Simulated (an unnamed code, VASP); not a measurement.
GaN: VASP beside the unnamed code

```
Ga N
1.0
     3.21843   -0.16092    0.00000
    -1.74858    2.86770    0.00000
     0.00000    0.00000    5.24303
Ga N
2 2
Direct
  0.33333 0.66667 0.99913
  0.66667 0.33333 0.49913
  0.33333 0.66667 0.37587
  0.66667 0.33333 0.87587
```

Change from the starting cell: strain -0.1000 x Voigt [0, 0, 0, 0, 0, 1], atoms carried along.

Alike in both runs: task single point; functional PBE; k mesh 12 × 12 × 6; occupations gaussian, width 0.05 eV; no spin polarisation.

|  | VASP | unnamed code |
| --- | --- | --- |
| version | VASP 6.6.1 | unnamed code |
| potentials or method | VASP PAW PBE potentials, release 64 (Ga_d, N), cutoff 520 eV | scalar-relativistic, plane waves, PAW |
| valence electrons in the cell | 36 | 36 |

VASP gave:

| Item | Value |
| --- | --- |
| gap on the k mesh at the Fermi level (eV) | 1.43 |
| least direct gap on the mesh (eV) | 1.43 |
| pressure (GPa) | 1.6 |
| traceless stress, the component that is largest in VASP (GPa) | 14.25 |
| rms of the force components (eV/Å) | 0.466 |

**Question.** Estimate the unnamed code's values.

**Answer.** gap on the k mesh at the Fermi level (eV): 1.43; least direct gap on the mesh (eV): 1.43; pressure (GPa): 1.6; traceless stress, the component that is largest in VASP (GPa): 14.30; rms of the force components (eV/Å): 0.473.

Atom by atom the forces differ by 0.008 eV/Å (rms over components).

Run times:

- unnamed code: 12 s of wall time on 1 thread of an Intel Xeon 6975P-C (Granite Rapids), started by `dft run input.yaml --threads 1 --pin off --max-ram 2560MiB --backend cpu --events-out ev --progress --plain --runs-dir out`.

Each time is that of a single run on a host shared with other jobs, which can slow it. A time includes anything else that the run computed. The unnamed code was a development build. These times show the scale of the cost.
